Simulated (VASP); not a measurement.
Input of a VASP 6.6.1 run:

The input INCAR:

```
ALGO = Normal
EDIFF = 1E-6
ENCUT = 600
GGA = PE
GGA_COMPAT = F
ISIF = 2
ISMEAR = 0
LASPH = T
LCHARG = F
LREAL = F
LWAVE = F
NBANDS = 23
NELM = 120
PREC = Accurate
SIGMA = 0.2
```

File KPOINTS:

```
k-points
0
Gamma
  4 4 4
```

File POSCAR:

```
Si3C4
1.0
    2.7823172423      1.6063716075      2.2713468594
   -2.7823172423      1.6063716075      2.2713468594
    0.0000000000     -3.2127432190      2.2713468566
Si C
3 4
Direct
    0.5000000000      0.5000000000      0.0000000000
    0.0000000000      0.5000000000      0.5000000000
    0.5000000000      0.0000000000      0.5000000000
    0.0000000000      0.0000000000      0.5000000000
    0.5000000000      0.0000000000      0.0000000000
    0.0000000000      0.5000000000      0.0000000000
    0.0000000000      0.0000000000      0.0000000000
```

Potentials or basis: VASP PAW PBE potentials, release 64 (Si, C).

Run with:

```bash
$ cat potpaw_PBE.64/Si/POTCAR potpaw_PBE.64/C/POTCAR > POTCAR
$ mpirun -np 1 vasp_std > vasp.out
```

Question: Predict the pressure.

Answer: -0.1 GPa.

Question: Predict the band gap on the k mesh.

Answer: Zero (bands 14 and 15 overlap by 1.14 eV).

Caveat: the k points lie up to 0.40 Å⁻¹ apart, too coarse for converged energies and pressures of a metal.

The PBE single point behind this (7 atoms in its input) took 18 s (wall time) on one MPI rank of Intel Xeon 8481C. The host was shared with other jobs, which can slow a run.
